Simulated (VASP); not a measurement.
Ti, 6 atoms in the cell. The cell holds a slab with vacuum, 6 atoms: a = 2.939 Å, b = 2.939 Å, c = 26.623 Å, α = 90.00°, β = 90.00°, γ = 120.00°. 

* Program: VASP 6.6.1
* Task: single point
* Functional: PBE
* Potentials or basis: VASP PAW PBE potentials, release 64 (Ti_sv)
* Cutoff: 450 eV
* k mesh: 12 × 12 × 1
* Occupations: gaussian, width 0.1 eV
* Spin: no spin polarisation
* Dipole correction: yes
* Second try: not_converged
* Further INCAR settings: ALGO = Normal; EDIFF = 1e-06; NBANDS = 45; AMIX = 0.1; BMIX = 0.0001; NELMDL = -8

Potentials or basis: VASP PAW PBE potentials, release 64 (Ti_sv).

Command:

```sh
$ cat potpaw_PBE.64/Ti_sv/POTCAR > POTCAR
$ mpirun -np 4 vasp_std > vasp.out
```

Hardware: 4 MPI ranks on Intel(R) Xeon(R) 6975P-C (Granite Rapids) (shared host).

Task: Estimate the wall time of this run.

Result: It took 59 s on 4 MPI ranks on Intel(R) Xeon(R) 6975P-C (Granite Rapids), with other jobs on the host, peak memory 0.3 GiB a rank. Counts: scf iterations 30, k points 19.
